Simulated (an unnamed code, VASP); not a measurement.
**BiAsS in VASP and in the unnamed code**

INCAR

```
PREC = Accurate
ENCUT = 600
EDIFF = 1E-7
ISMEAR = 0
SIGMA = 0.1
LREAL = False
LASPH = True
NELM = 60
ALGO = Normal
ISIF = 3
LWAVE = False
LCHARG = False
GGA = PE
IBRION = 2
NSW = 100
EDIFFG = -0.01
```

The input KPOINTS:

```
regular mesh
0
Gamma
  12 12 6
```

POSCAR

```
BiAsS
1.0
    4.6319876998      0.0000000000      0.0000000000
   -2.3159938499      4.0114190180      0.0000000000
    0.0000000000      0.0000000000      7.4881529533
Bi As S
2 2 2
Direct
    0.0000000000      0.0000000000      0.5000000000
    0.0000000000      0.0000000000      0.0000000000
    0.3333333333      0.6666666667      0.2500000000
    0.6666666667      0.3333333333      0.7500000000
    0.6666666667      0.3333333333      0.2500000000
    0.3333333333      0.6666666667      0.7500000000
```

Input for the unnamed code:

```yaml
crystal:
  lattice:
    - [4.6319876998, 0.0, 0.0]
    - [-2.3159938499, 4.011419018, 0.0]
    - [0.0, 0.0, 7.4881529533]
  atoms:
    - { symbol: Bi, position: [0.0, 0.0, 0.5] }
    - { symbol: Bi, position: [0.0, 0.0, 0.0] }
    - { symbol: As, position: [0.3333333333, 0.6666666667, 0.25] }
    - { symbol: As, position: [0.6666666667, 0.3333333333, 0.75] }
    - { symbol: S, position: [0.6666666667, 0.3333333333, 0.25] }
    - { symbol: S, position: [0.3333333333, 0.6666666667, 0.75] }
basis:
  ecutwfc: 420
kpoints:
  mp_grid: { grid: [12, 12, 6] }
hamiltonian:
  xc: pbe
scf:
  occupations: { method: gaussian, width: 0.1 }
output:
  forces: true
  stress: true
  eigenvalues: true
  write_density: true
  write_potential: true
  elf: true
  volumetric_format: npy
relax:
  adjacent_minimum: "off"
  f_tol: 0.01
  max_steps: 80
  cell: { stress_tol: 0.05 }
```

Change from the starting cell: species swapped into the YbCuSi type (P6_3/mmc, No. 194).

Alike in both runs: task relaxation of cell and atoms; functional PBE; k mesh 12 × 12 × 6; occupations gaussian, width 0.1 eV; no spin polarisation.

```csv
,VASP,unnamed code
version,VASP 6.6.1,unnamed code
potentials or method,"VASP PAW PBE potentials, release 64 (Bi_d, As, S)","scalar-relativistic, plane waves, PAW"
plane-wave cutoff (eV),600,420
valence electrons in the cell,52,72
```

VASP gave:

| Property | Result |
| --- | --- |
| gap on the k mesh at the Fermi level, each at its own relaxed structure (eV) | none |
| relaxed volume (Å³/atom) | 22.85 |
| relaxed length of the cell vector where the two differ most in proportion (Å) | 7.376 |

Task: What did the unnamed code give for the same quantities?

Result: gap on the k mesh at the Fermi level, each at its own relaxed structure (eV): none; relaxed volume (Å³/atom): 22.85; relaxed length of the cell vector where the two differ most in proportion (Å): 7.385.

A gap of «none» marks a metal or a gap that the smearing closes. VASP's potentials hold 52 valence electrons a cell and the unnamed code's 72, so a difference there can come from the potentials and not from the codes.

Spin-orbit coupling is off throughout.

Cost of the runs:

- unnamed code: 35 s of wall time on 1 thread of an AMD EPYC 9R45 (Zen 5), started by `dft run input.yaml --threads 1 --pin off --max-ram 2560MiB --backend cpu --events-out ev --progress --plain --runs-dir out`.

Each run was timed once on a host shared with other jobs, which can slow it. The unnamed code's time covers its whole relaxation, of 4 steps. The unnamed code was a development build. These times show the scale of the cost.
